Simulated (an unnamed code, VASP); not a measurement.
**Two plane-wave programs on KRh**

Contents of INCAR:

```
SYSTEM = KRh
  PREC = Accurate
  ENCUT = 600
  EDIFF = 1E-6
  ISMEAR = 0
  SIGMA = 0.1
  LREAL = .False.
  LASPH = .True.
  NELM = 60
  ALGO = Normal
  ISIF = 3
  LWAVE = .False.
  LCHARG = .False.
  GGA = PE
  IBRION = 2
  NSW = 90
  EDIFFG = -0.04
```

Contents of KPOINTS:

```
regular mesh
0
Gamma
  6 6 4
  0 0 0
```

Contents of POSCAR:

```
KRh
1.0
    3.3245616700      0.0000000000      0.0000000000
   -1.6622808400      2.8791548600      0.0000000000
    0.0000000000      0.0000000000      5.7606210800
K Rh
1 1
Direct
    0.0000000000      0.0000000000      0.0000000000
    0.0000000000      0.0000000000      0.5000000000
```

Input for the unnamed code:

```yaml
crystal:
  lattice:
    - [3.32456167, 0.0, 0.0]
    - [-1.66228084, 2.87915486, 0.0]
    - [0.0, 0.0, 5.76062108]
  atoms:
    - { symbol: K, position: [0.0, 0.0, 0.0] }
    - { symbol: Rh, position: [0.0, 0.0, 0.5] }
basis:
  ecutwfc: 420
kpoints:
  mp_grid: { grid: [6, 6, 4] }
hamiltonian:
  xc: pbe
scf:
  occupations: { method: gaussian, width: 0.1 }
  lower_state_search: "off"
output:
  forces: true
  stress: true
  eigenvalues: true
relax:
  adjacent_minimum: "off"
  f_tol: 0.04
  max_steps: 70
  cell: { stress_tol: 0.4 }
```

Alike in both runs: task relaxation of cell and atoms; functional PBE; k mesh 6 × 6 × 4; occupations gaussian, width 0.1 eV; no spin polarisation.

```csv
,VASP,unnamed code
version,VASP 6.6.1,unnamed code
potentials or method,"VASP PAW PBE potentials, release 64 (K_sv, Rh_pv), cutoff 600 eV","scalar-relativistic, plane waves, PAW"
valence electrons in the cell,24,26
```

|  | VASP | unnamed code | unnamed code less VASP |
| --- | --- | --- | --- |
| gap on the k mesh at the Fermi level, each at its own relaxed structure (eV) | none | none | - |
| relaxed volume (Å³/atom) | 20.86 | 20.88 | +0.023 |
| relaxed length of the cell vector where the two differ most in proportion (Å) | 2.891 | 2.894 | +0.0027 |

A gap of «none» marks a metal or a gap that the smearing closes. VASP's potentials hold 24 valence electrons a cell and the unnamed code's 26, so a difference there can come from the potentials and not from the codes.

The k mesh is coarse, so the values compare programs but aren't converged. Noted on VASP's run: the volume moved by over 15 %.

Wall times: PBE cell relaxation in the unnamed code, 9.4 s on one thread of Arm Neoverse V1. Each time covers all that its run computed. The hosts were shared with other jobs. The unnamed code was a development build.
